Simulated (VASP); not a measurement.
# BiS (C2/m) in VASP: single point with PBE-based screened hybrid with 35 % exact exchange

Aim: the single point of BiS with PBE-based screened hybrid with 35 % exact exchange.

Everything below comes from runs of VASP 6.6.1. Logs are shortened: lines on timing, memory, paths and dates and some standing lists are left out, and cuts for length are marked.

### 1 The cell of the first run

The structure is monoclinic, space group C2/m (No. 12). The conventional cell has a = 5.694 Å, b = 5.609 Å, c = 11.050 Å, α = 90.00°, β = 98.63°, γ = 90.00°. Bi (site symmetry m) has 5 S at 2.71 to 3.07 Å within 3.6 Å. Within 4.0 Å of S (site symmetry m) lie 5 Bi at 2.71 to 3.07 Å and 8 S at 3.65 to 4.00 Å.

### 2 Single point, PBE-based screened hybrid with 35 % exact exchange

POSCAR

```
BiS
1.0
    2.8471080000     -2.8045160000      0.0000000000
    2.8471080000      2.8045160000      0.0000000000
   -1.6582870000      0.0000000000     10.9252300000
Bi S
2 2
Direct
    0.8108250000      0.8108250000      0.6572910000
    0.1891750000      0.1891750000      0.3427090000
    0.2663910000      0.2663910000      0.6144050000
    0.7336090000      0.7336090000      0.3855950000
```

INCAR.step1

```
PREC     = Accurate       # precision mode
ENCUT    = 400            # plane-wave cutoff, eV
EDIFF    = 1E-5           # SCF threshold, eV
ISMEAR   = -1             # smearing method
SIGMA    = 0.05           # smearing width, eV
LREAL    = F              # projectors in reciprocal space
LASPH    = T              # aspherical terms in the spheres
NELM     = 120            # most SCF steps
ALGO     = Normal         # electronic algorithm
ISIF     = 2              # what is computed and relaxed
LWAVE    = T              # write WAVECAR
LCHARG   = F              # write CHGCAR
GGA      = PE             # functional
NBANDS   = 29             # bands
GGA_COMPAT= F
```

INCAR.step2

```
PREC     = Accurate       # precision mode
ENCUT    = 400            # plane-wave cutoff, eV
EDIFF    = 1E-6           # SCF threshold, eV
ISMEAR   = -1             # smearing method
SIGMA    = 0.05           # smearing width, eV
LREAL    = F              # projectors in reciprocal space
LASPH    = T              # aspherical terms in the spheres
NELM     = 120            # most SCF steps
ALGO     = Normal         # electronic algorithm
ISIF     = 2              # what is computed and relaxed
LWAVE    = F              # write WAVECAR
LCHARG   = F              # write CHGCAR
GGA      = PE             # functional
LHFCALC  = T              # exact exchange
AEXX     = 0.35           # exact-exchange fraction
HFSCREEN = 0.2078699      # screening, 1/A
PRECFOCK = Normal       
ISTART   = 1            
NBANDS   = 29             # bands
GGA_COMPAT= F
```

KPOINTS

```
regular mesh
0
Gamma
  4 4 2
```

Potentials or basis: VASP PAW PBE potentials, release 64 (Bi_d, S).

Run with:

```bash
$ cat potpaw_PBE.64/Bi_d/POTCAR potpaw_PBE.64/S/POTCAR > POTCAR
$ cp INCAR.step1 INCAR
$ mpirun -np 1 vasp_std > vasp.out
$ cp INCAR.step2 INCAR
$ mpirun -np 1 vasp_std > vasp.out
```

OUTCAR:

```text
PREC = Accurate
   ENCUT = 400
   EDIFF = 1E-6
   ISMEAR = -1
   LREAL = F
   LASPH = T
   NELM = 120
   ISIF = 2
   GGA = PE
   LHFCALC = T
   AEXX = 0.35
   HFSCREEN = 0.2078699
   PRECFOCK = Normal
   ISTART = 1

 ion  position               nearest neighbor table
   1  0.811  0.811  0.657-   3 2.71   3 2.85   3 2.85   4 2.97   3 3.07
   2  0.189  0.189  0.343-   4 2.71   4 2.85   4 2.85   3 2.97   4 3.07
   3  0.266  0.266  0.614-   1 2.71   1 2.85   1 2.85   2 2.97   1 3.07
   4  0.734  0.734  0.386-   2 2.71   2 2.85   2 2.85   1 2.97   2 3.07

  LATTYP: Found a base centered monoclinic cell.
 ALAT       =     5.6942160000
 B/A-ratio  =     0.9850402584
 C/A-ratio  =     1.9406297524
 COS(beta)  =    -0.1500662650

  Lattice vectors:

 A1 = (   2.8471080000,  -2.8045160000,   0.0000000000)
 A2 = (   2.8471080000,   2.8045160000,   0.0000000000)
 A3 = (  -1.6582870000,   0.0000000000,  10.9252300000)

Analysis of symmetry for initial positions (statically):
=====================================================================
 Subroutine PRICEL returns:
 Original cell was already a primitive cell.

 Routine SETGRP: Setting up the symmetry group for a
 base centered monoclinic supercell.

 Subroutine GETGRP returns: Found  4 space group operations
 (whereof  4 operations were pure point group operations)
 out of a pool of  4 trial point group operations.

The static configuration has the point symmetry C_2h.

Analysis of symmetry for dynamics (positions and initial velocities):
=====================================================================
 Subroutine PRICEL returns:
 Original cell was already a primitive cell.

 Routine SETGRP: Setting up the symmetry group for a
 base centered monoclinic supercell.

 Subroutine GETGRP returns: Found  4 space group operations
 (whereof  4 operations were pure point group operations)
 out of a pool of  4 trial point group operations.

The dynamic configuration has the point symmetry C_2h.

 Subroutine INISYM returns: Found  4 space group operations
 (whereof  4 operations are pure point group operations),
 and found     1 'primitive' translations

----------------------------------------------------------------------------------------

                                     Primitive cell

  volume of cell :     174.4707

  direct lattice vectors                    reciprocal lattice vectors
     2.847108000 -2.804516000  0.000000000     0.175616801 -0.178283882  0.026656012
     2.847108000  2.804516000  0.000000000     0.175616801  0.178283882  0.026656012
    -1.658287000  0.000000000 10.925230000     0.000000000  0.000000000  0.091531254

  length of vectors
     3.996415138  3.996415138 11.050364986     0.251668326  0.251668326  0.091531254

  position of ions in fractional coordinates (direct lattice)
     0.810825000  0.810825000  0.657291000
     0.189175000  0.189175000  0.342709000
     0.266391000  0.266391000  0.614405000
     0.733609000  0.733609000  0.385595000

  ion indices of the primitive-cell ions
   primitive index   ion index
                 1           1
                 2           2
                 3           3
                 4           4

----------------------------------------------------------------------------------------

 KPOINTS: regular mesh

Automatic generation of k-mesh.
 Grid dimensions read from file:
 generate k-points for:    4    4    2

 Generating k-lattice:

  Cartesian coordinates                     Fractional coordinates (reciprocal lattice)
     0.043904200 -0.044570971  0.006664003     0.250000000  0.000000000 -0.000000000
     0.043904200  0.044570971  0.006664003     0.000000000  0.250000000 -0.000000000
     0.000000000  0.000000000  0.045765627     0.000000000  0.000000000  0.500000000

  Length of vectors
     0.062917082  0.062917082  0.045765627

  Shift w.r.t. Gamma in fractional coordinates (k-lattice)
     0.000000000  0.000000000  0.000000000

 Subroutine IBZKPT returns following result:
 ===========================================

 Found     14 irreducible k-points:

 Following reciprocal coordinates:
            Coordinates               Weight
  0.000000  0.000000  0.000000      1.000000
  0.250000 -0.000000  0.000000      4.000000
  0.500000 -0.000000  0.000000      2.000000
  0.250000  0.250000  0.000000      2.000000
  0.500000  0.250000  0.000000      4.000000
 -0.250000  0.250000  0.000000      2.000000
  0.500000  0.500000  0.000000      1.000000
  0.000000  0.000000  0.500000      1.000000
  0.250000 -0.000000  0.500000      4.000000
  0.500000 -0.000000  0.500000      2.000000
  0.250000  0.250000  0.500000      2.000000
  0.500000  0.250000  0.500000      4.000000
 -0.250000  0.250000  0.500000      2.000000
  0.500000  0.500000  0.500000      1.000000
   k-points           NKPTS =     14   k-points in BZ     NKDIM =     32   number of bands    NBANDS=     29
   number of dos      NEDOS =    301   number of ions     NIONS =      4
   total plane-waves  NPLWV =  56448
   dimension x,y,z NGX =    28 NGY =   28 NGZ =   72
   dimension x,y,z NGXF=    56 NGYF=   56 NGZF=  144
   ions per type =               2   2
   NGX,Y,Z   is equivalent  to a cutoff of  11.65, 11.65, 10.83 a.u.
   NGXF,Y,Z  is equivalent  to a cutoff of  23.30, 23.30, 21.66 a.u.
 SYSTEM =  unknown system
   PREC   = accura    normal or accurate (medium, high low for compatibility)
   ISTART =      1    job   : 0-new  1-cont  2-samecut
   ICHARG =      0    charge: 1-file 2-atom 10-const
   ISPIN  =      1    spin polarized calculation?
   LNONCOLLINEAR =      F non collinear calculations
   LSORBIT =      F    spin-orbit coupling
   LASPH  =      T    aspherical Exc in radial PAW
   ENCUT  =  400.0 eV  29.40 Ry    5.42 a.u.   6.52  6.52 18.02*2*pi/ulx,y,z
   NELM   =    120;   NELMIN=  2; NELMDL=  0     # of ELM steps
   EDIFF  = 0.1E-05   stopping-criterion for ELM
   LREAL  =      F    real-space projection
   EDIFFG = 0.1E-04   stopping-criterion for IOM
   NSW    =      0    number of steps for IOM
   IBRION =     -1    ionic relax: 0-MD 1-quasi-New 2-CG
   NFREE  =      0    steps in history (QN), initial steepest desc. (CG)
   ISIF   =      2    stress and relaxation
   ISYM   =      3    0-nonsym 1-usesym 2-fastsym
   POTIM  = 0.5000    time-step for ionic-motion
   TEBEG  =    0.0;   TEEND  =   0.0 temperature during run
   PSTRESS=    0.0 pullay stress
   NELECT =      42.0000    total number of electrons
   NUPDOWN=      -1.0000    fix difference up-down
   EMIN   =  10.00;   EMAX   =-10.00  energy-range for DOS
   EFERMI =   0.00;   METHOD = LEGACY
   ISMEAR =    -1;   SIGMA  =   0.05  broadening in eV -4-tet -1-fermi 0-gaus
   EFERMI_NEDOS =   21; number of points for ismear=-14 and -15
   IALGO  =     38    algorithm
   IMIX   =      1    mixing-type and parameters
     AMIX     =   0.40;   BMIX     =  1.00
     AMIX_MAG =   1.60;   BMIX_MAG =  1.00
  volume/ion in A,a.u.               =      43.62       294.35
  Fermi-wavevector in a.u.,A,eV,Ry     =   1.018397  1.924491 14.111044  1.037132
  Thomas-Fermi vector in A             =   2.151852
   LORBIT       =      0    0 simple, 1 ext, 2 COOP (PROOUT), +10 PAW based schemes
   GGA     = PE    functional components
   LHFCALC =     T    Hartree Fock is set to
   PRECFOCK=normal    Normal, Fast or Accurate (Low or Medium for compatibility)
   ENCUT4O =  -1.0   cutoff for four orbital integrals eV
   NKREDX  =     1    reduce k-point grid by
   NKREDY  =     1    reduce k-point grid by
   NKREDZ  =     1    reduce k-point grid by
   AEXX    =    0.3500 exact exchange contribution
   HFSCREEN=    0.2079 screening length (either q_TF or 0.3 A-1)
   HFSCREENC=   0.2079 screening length for correlation (either q_TF or 0.3 A-1)
   ENCUTFOCK=  -1.0 apply spherical cutoff to Coloumb kernel
   IVDW    =     0    specifies the selected vdW correction
   LEPSILON=     F    determine dielectric tensor
   LRPA    =     F    only Hartree local field effects (RPA)
 non-spin polarized calculation
  energy-cutoff  :      400.00
  volume of cell :      174.47
 maximum number of plane-waves:      3198
 NGX is ok and might be reduce to    28
  NGX = 20; NGY = 20; NGZ = 56

 number of electron      41.9999970 magnetization

 Free energy of the ion-electron system (eV)
  ---------------------------------------------------
  ext. energy  EPLUGINS =         0.00000000
  ---------------------------------------------------
  free energy    TOTEN  =       -20.61353336 eV

  energy without entropy =      -20.59810260  energy(sigma->0) =      -20.60581798

 E-fermi :   2.5920     XC(G=0):  -5.3226

 val. band max:        2.5468705794   @ k =   0.5000   0.2500   0.0000
 cond. band min:       3.1694198546   @ k =   0.5000   0.2500   0.0000
 fundamental gap:      0.6225492752
 Fermi energy:         2.5920259190

 k-point     1 :       0.0000    0.0000    0.0000
  band No.  band energies     occupation
      1     -24.2327      2.00000
      2     -24.2305      2.00000
      3     -24.2183      2.00000
      4     -24.2154      2.00000
      5     -24.1375      2.00000
      6     -24.1245      2.00000
[... 21 lines left out ...]
     28       7.3601      0.00000
     29       8.3189      0.00000

 k-point     2 :       0.2500   -0.0000    0.0000
  band No.  band energies     occupation
      1     -24.2298      2.00000
      2     -24.2267      2.00000
      3     -24.2191      2.00000
      4     -24.2176      2.00000
      5     -24.1290      2.00000
      6     -24.1207      2.00000
[... 21 lines left out ...]
     28       8.2577      0.00000
     29       8.9946      0.00000

 k-point     3 :       0.5000   -0.0000    0.0000
  band No.  band energies     occupation
      1     -24.2406      2.00000
      2     -24.2376      2.00000
      3     -24.2081      2.00000
      4     -24.2072      2.00000
      5     -24.1272      2.00000
      6     -24.1254      2.00000
[... 318 lines left out ...]
      5     -24.1252      2.00000
      6     -24.1230      2.00000
[... 21 lines left out ...]
     28       8.2140      0.00000
     29       8.3305      0.00000

 k-point    14 :       0.5000    0.5000    0.5000
  band No.  band energies     occupation
      1     -24.2765      2.00000
      2     -24.2732      2.00000
      3     -24.1779      2.00000
      4     -24.1758      2.00000
      5     -24.1267      2.00000
      6     -24.1173      2.00000
[... 21 lines left out ...]
     28       9.4445      0.00000
     29       9.7200      0.00000

------------------------ aborting loop because EDIFF is reached ----------------------------------------

  FORCE on cell =-STRESS in cart. coord.  units (eV):
  Direction    XX          YY          ZZ          XY          YZ          ZX
  --------------------------------------------------------------------------------------
  -------------------------------------------------------------------------------------
  Total       -2.0680386     -1.4111079     -1.2604360      0.0000000      0.0000000      0.0893847
  in kB      -18.9909538    -12.9583100    -11.5746780      0.0000000      0.0000000      0.8208267
  external PRESSURE =     -14.5079806 kB  Pullay stress =       0.0000000 kB

 VOLUME and BASIS-vectors are now :
 -----------------------------------------------------------------------------
  energy-cutoff  :      400.00
  volume of cell :      174.47
      direct lattice vectors                 reciprocal lattice vectors
     2.847108000 -2.804516000  0.000000000     0.175616801 -0.178283882  0.026656012
     2.847108000  2.804516000  0.000000000     0.175616801  0.178283882  0.026656012
    -1.658287000  0.000000000 10.925230000     0.000000000  0.000000000  0.091531254

 POSITION                                       TOTAL-FORCE (eV/Angst)
 -----------------------------------------------------------------------------------
      3.52704      0.00000      7.18106         0.297437      0.000000     -0.369037
      0.50889      0.00000      3.74417        -0.297437      0.000000      0.369037
      0.49803      0.00000      6.71252        -0.372866      0.000000      0.070160
      3.53790      0.00000      4.21271         0.372866      0.000000     -0.070160
 -----------------------------------------------------------------------------------
    total drift:                               -0.000008      0.000005      0.000005

  FREE ENERGIE OF THE ION-ELECTRON SYSTEM (eV)
  ---------------------------------------------------
  free  energy   TOTEN  =       -20.6135333633 eV

  energy  without entropy=      -20.5981026003  energy(sigma->0) =      -20.60581798
```

It took 60 min on 1 thread of Intel Xeon 8259CL, shared host; peak memory 0.39 GiB.

What came out:

- Free energy: -20.6135 eV
- Pressure: -1.5 GPa
- Largest force: 0.474 eV/Å
- Band gap on the k mesh: zero (bands 21 and 22 overlap by 1.19 eV)

Forces on the atoms (eV/Å):
```
Bi   0.297  0.000 -0.369
Bi  -0.297  0.000  0.369
S   -0.373  0.000  0.070
S    0.373  0.000 -0.070
```

Levels at points of the mesh, in eV from the Fermi level:
```csv
k point,band 18,band 19,band 20,band 21,band 22,band 23,band 24,band 25
"(0.00, 0.00, 0.00)",-4.63,-4.52,-2.57,-1.36,1.52,2.89,3.91,4.05
"(0.50, 0.00, 0.00)",-3.61,-3.08,-2.78,-0.24,-0.18,0.62,0.84,1.01
"(0.50, 0.50, 0.00)",-6.60,-4.21,-4.20,1.01,1.02,3.02,3.04,3.72
"(0.00, 0.00, 0.50)",-4.63,-4.52,-2.58,-1.44,1.98,2.89,3.65,3.94
"(0.50, 0.00, 0.50)",-3.61,-3.09,-2.78,-0.25,-0.18,0.59,0.82,1.02
"(0.50, 0.50, 0.50)",-6.60,-4.21,-4.20,0.98,1.04,3.02,3.06,3.71
```

Caveat: the k points lie up to 0.40 Å⁻¹ apart, too coarse for converged energies and pressures of a metal; the PAW data sets were made with another functional, which shifts forces and pressure a little; spin-orbit coupling is left out, which moves the levels of the heavy elements.

The gap in the log of VASP goes by the Fermi energy; the results here count the filled bands.